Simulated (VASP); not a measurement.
PrAlF:

```xyz
3
Lattice="3.3067 0.0000 0.0000 0.0000 3.3067 0.0000 0.0000 0.0000 4.6449" Properties=species:S:1:pos:R:3 pbc="T T T"
Pr    1.6533    1.6533    0.0000
Al    1.6533    1.6533    2.3224
F     0.0000    0.0000    0.0000
```

The cell was generated, and may not be a known phase.

| Quantity | Value |
| --- | --- |
| Program | VASP 6.6.1 |
| Task | relaxation of cell and atoms |
| Functional | PBE |
| Potentials or basis | VASP PAW PBE potentials, release 64 (Pr_3, Al, F), 4f in core |
| Cutoff | 600 eV |
| k mesh | 6 × 6 × 4 |
| Occupations | gaussian, width 0.1 eV |
| Spin | no spin polarisation |

At the start: pressure 40.1 GPa; volume 16.93 Å³/atom.

Task: How do energy, volume and symmetry change on relaxing?

Result: Over 8 steps the energy falls by 1202.9 meV/atom and the volume is 24.25 Å³/atom (+43.2 %); space group P4/mmm (No. 123, to 0.1 Å) before and after.

The path:
| step | energy change (eV) | largest force (eV/Å) | pressure (GPa) | volume (Å³) |
| --- | --- | --- | --- | --- |
| 1 | 0.0000 | 0.0000 | 40.09 | 50.79 |
| 2 | -3.0282 | 0.0000 | -8.40 | 85.66 |
| 3 | -3.6033 | 0.0000 | 1.13 | 71.37 |
| 4 | -3.6082 | 0.0000 | 0.15 | 72.53 |
| 5 | -3.6076 | 0.0000 | 0.54 | 72.06 |
| 6 | -3.6082 | 0.0000 | 0.20 | 72.45 |
| 7 | -3.6082 | 0.0000 | 0.26 | 72.39 |
| 8 | -3.6087 | 0.0000 | -0.04 | 72.74 |

Final structure:
```cif
data_structure
_symmetry_space_group_name_H-M 'P 1'
_symmetry_Int_Tables_number 1
_cell_length_a 3.4648
_cell_length_b 3.4648
_cell_length_c 6.0595
_cell_angle_alpha 90.000
_cell_angle_beta 90.000
_cell_angle_gamma 90.000
_cell_volume 72.74
loop_
_atom_site_label
_atom_site_type_symbol
_atom_site_fract_x
_atom_site_fract_y
_atom_site_fract_z
_atom_site_occupancy
Pr1 Pr 0.50000 0.50000 0.00000 1
Al1 Al 0.50000 0.50000 0.50000 1
F1 F 0.00000 0.00000 0.00000 1
```

Caveat: the volume moved by over 15 % at a fixed basis, so the end points are rough; an odd number of electrons without spin polarisation forces a metal; a magnetic or distorted state may lie lower; the run has no spin polarisation.

The PBE cell relaxation behind this (3 atoms in its input) took 2.4 min of wall time on one MPI rank of Intel Xeon Platinum 8375C (Ice Lake). Command: `mpirun -np 1 vasp_std > vasp.out`. The host was shared with other jobs.
